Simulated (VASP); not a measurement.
# AlPCl2 in VASP: notebook

AlPCl2 is run at these levels: PBE+D3(BJ); tasks: single point.

Program: VASP 6.6.1. These are calculated values, not measurements. Logs are shortened: lines on timing, memory, paths and dates and some standing lists are left out, and cuts for length are marked.

## (1) The cell of the first run

The cell holds a slab with vacuum, 4 atoms: a = 3.825 Å, b = 3.825 Å, c = 33.960 Å, α = 90.00°, β = 90.00°, γ = 120.00°.

## (2) Single point, PBE+D3(BJ)

The input, INCAR:

```
ALGO     = Normal         # electronic algorithm
DIPOL    = 0.5 0.5 0.472
EDIFF    = 1E-6           # SCF threshold, eV
ENCUT    = 400            # plane-wave cutoff, eV
GGA      = PE             # functional
GGA_COMPAT= F            
IDIPOL   = 3            
ISIF     = 2              # what is computed and relaxed
ISMEAR   = 0              # smearing method
IVDW     = 12             # dispersion correction
LASPH    = T              # aspherical terms in the spheres
LCHARG   = F              # write CHGCAR
LDIPOL   = T            
LREAL    = F              # projectors in reciprocal space
LWAVE    = F              # write WAVECAR
NBANDS   = 19             # bands
NELM     = 120            # most SCF steps
NELMDL   = -8           
PREC     = Accurate       # precision mode
SIGMA    = 0.02           # smearing width, eV
```

The input, KPOINTS:

```
k-points
0
Gamma
  9 9 1
```

The input, POSCAR:

```
AlPCl2
1.0
    3.8250000000      0.0000000000      0.0000000000
   -1.9125000000      3.3125471695      0.0000000000
    0.0000000000      0.0000000000     33.9600000000
Al P Cl
1 1 2
Direct
    0.3333333333      0.6666666667      0.4832838417
    0.6666666667      0.3333333333      0.4606814203
    0.3333333333      0.6666666667      0.5450521022
    0.6666666667      0.3333333333      0.3996751882
```

Potentials or basis: VASP PAW PBE potentials, release 64 (Al, P, Cl).

Run with:

```bash
> cat potpaw_PBE.64/Al/POTCAR potpaw_PBE.64/P/POTCAR potpaw_PBE.64/Cl/POTCAR > POTCAR
> mpirun -np 1 vasp_std > vasp.out
```

OUTCAR:

```text
EDIFF = 1E-6
   ENCUT = 400
   GGA = PE
   ISIF = 2
   ISMEAR = 0
   IVDW = 12
   LASPH = T
   LREAL = F
   NELM = 120
   NELMDL = -8
   PREC = Accurate
 IVDW          = 12

 ion  position               nearest neighbor table
   1  0.333  0.667  0.483-   3 2.10   2 2.34   2 2.34   2 2.34
   2  0.667  0.333  0.461-   4 2.07   1 2.34   1 2.34   1 2.34
   3  0.333  0.667  0.545-   1 2.10
   4  0.667  0.333  0.400-   2 2.07

  LATTYP: Found a hexagonal cell.
 ALAT       =     3.8250000000
 C/A-ratio  =     8.8784313725

  Lattice vectors:

 A1 = (   3.8250000000,   0.0000000000,   0.0000000000)
 A2 = (  -1.9125000000,   3.3125471695,   0.0000000000)
 A3 = (   0.0000000000,   0.0000000000,  33.9600000000)

Analysis of symmetry for initial positions (statically):
=====================================================================
 Subroutine PRICEL returns:
 Original cell was already a primitive cell.

 Routine SETGRP: Setting up the symmetry group for a
 hexagonal supercell.

 Subroutine GETGRP returns: Found  6 space group operations
 (whereof  6 operations were pure point group operations)
 out of a pool of 24 trial point group operations.

The static configuration has the point symmetry C_3v.

Analysis of symmetry for dynamics (positions and initial velocities):
=====================================================================
 Subroutine PRICEL returns:
 Original cell was already a primitive cell.

 Routine SETGRP: Setting up the symmetry group for a
 hexagonal supercell.

 Subroutine GETGRP returns: Found  6 space group operations
 (whereof  6 operations were pure point group operations)
 out of a pool of 24 trial point group operations.

The dynamic configuration has the point symmetry C_3v.

 Subroutine INISYM returns: Found  6 space group operations
 (whereof  6 operations are pure point group operations),
 and found     1 'primitive' translations

----------------------------------------------------------------------------------------

                                     Primitive cell

  volume of cell :     430.2899

  direct lattice vectors                    reciprocal lattice vectors
     3.825000000  0.000000000  0.000000000     0.261437908  0.150941247  0.000000000
    -1.912500000  3.312547170  0.000000000     0.000000000  0.301882494  0.000000000
     0.000000000  0.000000000 33.960000000     0.000000000  0.000000000  0.029446408

  length of vectors
     3.825000000  3.825000000 33.960000000     0.301882494  0.301882494  0.029446408

  position of ions in fractional coordinates (direct lattice)
[... 79 lines left out ...]
   TEBEG  =    0.0;   TEEND  =   0.0 temperature during run
   PSTRESS=    0.0 pullay stress
   NELECT =      22.0000    total number of electrons
   NUPDOWN=      -1.0000    fix difference up-down
   EMIN   =  10.00;   EMAX   =-10.00  energy-range for DOS
   EFERMI =   0.00;   METHOD = LEGACY
   ISMEAR =     0;   SIGMA  =   0.02  broadening in eV -4-tet -1-fermi 0-gaus
   EFERMI_NEDOS =   21; number of points for ismear=-14 and -15
   IALGO  =     38    algorithm
   IMIX   =      4    mixing-type and parameters
     AMIX     =   0.40;   BMIX     =  1.00
     AMIX_MAG =   1.60;   BMIX_MAG =  1.00
  volume/ion in A,a.u.               =     107.57       725.93
  Fermi-wavevector in a.u.,A,eV,Ry     =   0.607615  1.148226  5.023220  0.369196
  Thomas-Fermi vector in A             =   1.662142
   LORBIT       =      0    0 simple, 1 ext, 2 COOP (PROOUT), +10 PAW based schemes
   GGA     = PE    functional components
   LHFCALC =     F    Hartree Fock is set to
   AEXX    =    0.0000 exact exchange contribution
   IVDW    =    12    specifies the selected vdW correction
   LEPSILON=     F    determine dielectric tensor
   LRPA    =     F    only Hartree local field effects (RPA)
 non-spin polarized calculation
 Gauss-broadening in eV      SIGMA  =   0.02
  energy-cutoff  :      400.00
  volume of cell :      430.29
 maximum number of plane-waves:      7887
 NGX is ok and might be reduce to    28
   NGX = 13   NGY = 13   NGZ =111

 dipolmoment           0.000000      0.000000     -0.000001 electrons x Angstroem

 number of electron      21.9999998 magnetization

 dipolmoment           0.000000      0.000000      0.092463 electrons x Angstroem

 Free energy of the ion-electron system (eV)
  ---------------------------------------------------
  ext. energy  EPLUGINS =         0.00000000
  ---------------------------------------------------
  free energy    TOTEN  =       -16.01904211 eV

  energy without entropy =      -16.01904211  energy(sigma->0) =      -16.01904211

 E-fermi :  -4.4478     XC(G=0):  -2.1606

 val. band max:       -4.5841785591   @ k =   0.0000   0.0000   0.0000
 cond. band min:      -2.7908956370   @ k =   0.0000   0.0000   0.0000
 fundamental gap:      1.7932829221
 Fermi energy:        -4.4478491889

 k-point     1 :       0.0000    0.0000    0.0000
  band No.  band energies     occupation
      1     -20.4261      2.00000
      2     -18.7218      2.00000
      3     -15.2524      2.00000
      4     -10.0627      2.00000
      5      -7.7292      2.00000
      6      -7.1672      2.00000
[... 241 lines left out ...]
      6      -8.9541      2.00000
[... 11 lines left out ...]
     18       4.4832      0.00000
     19       4.6185      0.00000

------------------------ aborting loop because EDIFF is reached ----------------------------------------

 vacuum level on the upper side and lower side of the slab       (xc-potential included)         0.642        -0.655

 Edisp (eV)   -0.71907

 E8    (eV) :    -0.2911

  FORCE on cell =-STRESS in cart. coord.  units (eV):
  Direction    XX          YY          ZZ          XY          YZ          ZX
  --------------------------------------------------------------------------------------
  -------------------------------------------------------------------------------------
  Total       1.78697     1.78697    -0.12686    -0.00000    -0.00000     0.00000
  in kB       6.65375     6.65375    -0.47238    -0.00000    -0.00000     0.00000
  external pressure =        4.28 kB  Pullay stress =        0.00 kB

 VOLUME and BASIS-vectors are now :
 -----------------------------------------------------------------------------
  energy-cutoff  :      400.00
  volume of cell :      430.29
      direct lattice vectors                 reciprocal lattice vectors
     3.825000000  0.000000000  0.000000000     0.261437908  0.150941247  0.000000000
    -1.912500000  3.312547170  0.000000000     0.000000000  0.301882494  0.000000000
     0.000000000  0.000000000 33.960000000     0.000000000  0.000000000  0.029446408

 POSITION                                       TOTAL-FORCE (eV/Angst)
 -----------------------------------------------------------------------------------
     -0.00000      2.20836     16.41232         0.000000     -0.000000      0.368907
      1.91250      1.10418     15.64474        -0.000000      0.000000     -0.456567
     -0.00000      2.20836     18.50997         0.000000     -0.000000     -0.037737
      1.91250      1.10418     13.57297         0.000000     -0.000000      0.125397
 -----------------------------------------------------------------------------------
    total drift:                               -0.000000     -0.000000      0.000046

  FREE ENERGIE OF THE ION-ELECTRON SYSTEM (eV)
  ---------------------------------------------------
  free  energy   TOTEN  =       -16.7381168144 eV

  energy  without entropy=      -16.7381168144  energy(sigma->0) =      -16.73811681

 vacuum level on the upper side and lower side of the slab         2.549         1.229
```

stdout:

```text
POSCAR found type information on POSCAR AlP Cl
 POSCAR found :  3 types and       4 ions
 scaLAPACK will be used
 LDA part: xc-table for (Slater+PW92), standard interpolation
 POSCAR, INCAR and KPOINTS ok, starting setup
 FFT: planning ... GRIDC
 FFT: planning ... GRID_SOFT
 FFT: planning ... GRID
 WAVECAR not read
 entering main loop
```

Run time: 2.7 min. Hardware: 1 thread of Intel Xeon 8481C, shared host; peak memory 0.46 GiB.

Results:

- Free energy: -16.7381 eV
- Largest force: 0.457 eV/Å
- Band gap on the k mesh: 1.79 eV
- Dispersion energy per atom: -0.180 eV

Forces on the atoms (eV/Å):
```
Al   0.000  0.000  0.369
P    0.000  0.000 -0.457
Cl   0.000  0.000 -0.038
Cl   0.000  0.000  0.125
```

## (3) Single point, PBE+D3(BJ)

This run uses another cell than the first one.

The input, INCAR:

```
SYSTEM = AlPCl2
PREC = Accurate
ENCUT = 400
EDIFF = 1E-6
ISMEAR = 0
SIGMA = 0.02
LREAL = .FALSE.
LASPH = .TRUE.
NELM = 120
ALGO = Normal
ISIF = 2
LWAVE = .FALSE.
LCHARG = .FALSE.
LDIPOL = .TRUE.
IDIPOL = 3
DIPOL = 0.5 0.5 0.472
GGA = PE
IVDW = 12
NBANDS = 19
GGA_COMPAT = .FALSE.
NELMDL = -8
```

The input, KPOINTS:

```
Automatic mesh
0
G
  9 9 1
  0 0 0
```

The input, POSCAR:

```
AlPCl2
1.0
    3.9300000000      0.0000000000      0.0000000000
   -1.9650000000      3.4034798369      0.0000000000
    0.0000000000      0.0000000000     33.9600000000
Al P Cl
1 1 2
Direct
    0.3333333333      0.6666666667      0.4829056052
    0.6666666667      0.3333333333      0.4610860507
    0.3333333333      0.6666666667      0.5425344344
    0.6666666667      0.3333333333      0.4021928560
```

Potentials or basis: VASP PAW PBE potentials, release 64 (Al, P, Cl).

Run with:

```bash
> cat potpaw_PBE.64/Al/POTCAR potpaw_PBE.64/P/POTCAR potpaw_PBE.64/Cl/POTCAR > POTCAR
> mpirun -np 1 vasp_std > vasp.out
```

OUTCAR:

```text
SYSTEM = AlPCl2
   PREC = Accurate
   ENCUT = 400
   EDIFF = 1E-6
   ISMEAR = 0
   LREAL = .FALSE.
   LASPH = .TRUE.
   NELM = 120
   ISIF = 2
   GGA = PE
   IVDW = 12
   NELMDL = -8
 IVDW          = 12

 ion  position               nearest neighbor table
   1  0.333  0.667  0.483-   3 2.02   2 2.39   2 2.39   2 2.39
   2  0.667  0.333  0.461-   4 2.00   1 2.39   1 2.39   1 2.39
   3  0.333  0.667  0.543-   1 2.02
   4  0.667  0.333  0.402-   2 2.00

  LATTYP: Found a hexagonal cell.
 ALAT       =     3.9300000000
 C/A-ratio  =     8.6412213740

  Lattice vectors:

 A1 = (   3.9300000000,   0.0000000000,   0.0000000000)
 A2 = (  -1.9650000000,   3.4034798369,   0.0000000000)
 A3 = (   0.0000000000,   0.0000000000,  33.9600000000)

Analysis of symmetry for initial positions (statically):
=====================================================================
 Subroutine PRICEL returns:
 Original cell was already a primitive cell.

 Routine SETGRP: Setting up the symmetry group for a
 hexagonal supercell.

 Subroutine GETGRP returns: Found  6 space group operations
 (whereof  6 operations were pure point group operations)
 out of a pool of 24 trial point group operations.

The static configuration has the point symmetry C_3v.

Analysis of symmetry for dynamics (positions and initial velocities):
=====================================================================
 Subroutine PRICEL returns:
 Original cell was already a primitive cell.

 Routine SETGRP: Setting up the symmetry group for a
 hexagonal supercell.

 Subroutine GETGRP returns: Found  6 space group operations
 (whereof  6 operations were pure point group operations)
 out of a pool of 24 trial point group operations.

The dynamic configuration has the point symmetry C_3v.

 Subroutine INISYM returns: Found  6 space group operations
 (whereof  6 operations are pure point group operations),
 and found     1 'primitive' translations

[... 111 lines left out ...]
   LHFCALC =     F    Hartree Fock is set to
   AEXX    =    0.0000 exact exchange contribution
   IVDW    =    12    specifies the selected vdW correction
   LEPSILON=     F    determine dielectric tensor
   LRPA    =     F    only Hartree local field effects (RPA)
 non-spin polarized calculation
 Gauss-broadening in eV      SIGMA  =   0.02
  energy-cutoff  :      400.00
  volume of cell :      454.24
 maximum number of plane-waves:      8315
 NGX is ok and might be reduce to    28
   NGX = 13   NGY = 13   NGZ =111

 dipolmoment           0.000000      0.000000     -0.000001 electrons x Angstroem

 number of electron      21.9999996 magnetization

 dipolmoment           0.000000      0.000000      0.093493 electrons x Angstroem

 Free energy of the ion-electron system (eV)
  ---------------------------------------------------
  ext. energy  EPLUGINS =         0.00000000
  ---------------------------------------------------
  free energy    TOTEN  =       -16.00312557 eV

  energy without entropy =      -16.00312557  energy(sigma->0) =      -16.00312557

 E-fermi :  -4.3696     XC(G=0):  -2.0714

 val. band max:       -4.5223915062   @ k =   0.0000   0.0000   0.0000
 cond. band min:      -2.6572365286   @ k =   0.0000   0.0000   0.0000
 fundamental gap:      1.8651549776
 Fermi energy:        -4.3695623215

 k-point     1 :       0.0000    0.0000    0.0000
  band No.  band energies     occupation
      1     -20.7516      2.00000
      2     -18.9382      2.00000
      3     -14.9151      2.00000
      4     -10.1066      2.00000
      5      -7.8355      2.00000
      6      -7.5470      2.00000
[... 241 lines left out ...]
      6      -9.0043      2.00000
[... 11 lines left out ...]
     18       4.2275      0.00000
     19       4.3989      0.00000

------------------------ aborting loop because EDIFF is reached ----------------------------------------

 vacuum level on the upper side and lower side of the slab       (xc-potential included)         0.614        -0.628

 Edisp (eV)   -0.68578

 E8    (eV) :    -0.2769

  FORCE on cell =-STRESS in cart. coord.  units (eV):
  Direction    XX          YY          ZZ          XY          YZ          ZX
  --------------------------------------------------------------------------------------
  -------------------------------------------------------------------------------------
  Total       0.05340     0.05340     5.90847     0.00000     0.00000     0.00000
  in kB       0.18835     0.18835    20.84022     0.00000     0.00000     0.00000
  external pressure =        7.07 kB  Pullay stress =        0.00 kB

 VOLUME and BASIS-vectors are now :
 -----------------------------------------------------------------------------
  energy-cutoff  :      400.00
  volume of cell :      454.24
      direct lattice vectors                 reciprocal lattice vectors
     3.930000000  0.000000000  0.000000000     0.254452926  0.146908465  0.000000000
    -1.965000000  3.403479837  0.000000000     0.000000000  0.293816931  0.000000000
     0.000000000  0.000000000 33.960000000     0.000000000  0.000000000  0.029446408

 POSITION                                       TOTAL-FORCE (eV/Angst)
 -----------------------------------------------------------------------------------
     -0.00000      2.26899     16.39947        -0.000000      0.000000     -0.983233
      1.96500      1.13449     15.65848         0.000000      0.000000      0.906396
     -0.00000      2.26899     18.42447        -0.000000     -0.000000      1.433734
      1.96500      1.13449     13.65847        -0.000000     -0.000000     -1.356897
 -----------------------------------------------------------------------------------
    total drift:                                0.000000     -0.000000      0.000443

  FREE ENERGIE OF THE ION-ELECTRON SYSTEM (eV)
  ---------------------------------------------------
  free  energy   TOTEN  =       -16.6889031655 eV

  energy  without entropy=      -16.6889031655  energy(sigma->0) =      -16.68890317

 vacuum level on the upper side and lower side of the slab         2.416         1.151
```

OSZICAR:

```text
N       E                     dE             d eps       ncg     rms          rms(c)
DAV:   1     0.168083996671E+03    0.16808E+03   -0.58826E+03   472   0.632E+02
DAV:   2     0.149918623888E+02   -0.15309E+03   -0.14787E+03   683   0.145E+02
DAV:   3    -0.156264029779E+02   -0.30618E+02   -0.30454E+02   565   0.730E+01
[... 18 lines left out ...]
DAV:  22    -0.160031139577E+02   -0.94944E-05   -0.12541E-07   465   0.175E-03    0.569E-04
DAV:  23    -0.160031184247E+02   -0.44670E-05   -0.43356E-08   490   0.933E-04    0.326E-04
DAV:  24    -0.160031231807E+02   -0.47560E-05   -0.89776E-08   394   0.102E-03    0.464E-04
DAV:  25    -0.160031249329E+02   -0.17522E-05   -0.25167E-08   441   0.545E-04    0.261E-04
DAV:  26    -0.160031255722E+02   -0.63928E-06   -0.77348E-09   454   0.416E-04
   1 F= -.16688903E+02 E0= -.16688903E+02  d E =-.121811E-28
```

stdout:

```text
POSCAR found type information on POSCAR AlP Cl
 POSCAR found :  3 types and       4 ions
 scaLAPACK will be used
 LDA part: xc-table for (Slater+PW92), standard interpolation
 POSCAR, INCAR and KPOINTS ok, starting setup
 FFT: planning ... GRIDC
 FFT: planning ... GRID_SOFT
 FFT: planning ... GRID
 WAVECAR not read
 entering main loop
```

It took 2.5 min on 1 thread of Intel Xeon 8481C, shared host; peak memory 0.45 GiB.

Results:

- Free energy: -16.6889 eV
- Largest force: 1.434 eV/Å
- Band gap on the k mesh: 1.87 eV
- Dispersion energy per atom: -0.171 eV

Forces on the atoms (eV/Å):
```
Al   0.000  0.000 -0.983
P    0.000  0.000  0.906
Cl   0.000  0.000  1.434
Cl   0.000  0.000 -1.357
```

Levels at points of the mesh, in eV from the valence-band top:
| k point | band 8 | band 9 | band 10 | band 11 | band 12 | band 13 | band 14 | band 15 |
| --- | --- | --- | --- | --- | --- | --- | --- | --- |
| (0.00, 0.00, 0.00) | -1.48 | -1.48 | 0.00 | 0.00 | 1.87 | 3.57 | 4.88 | 4.88 |
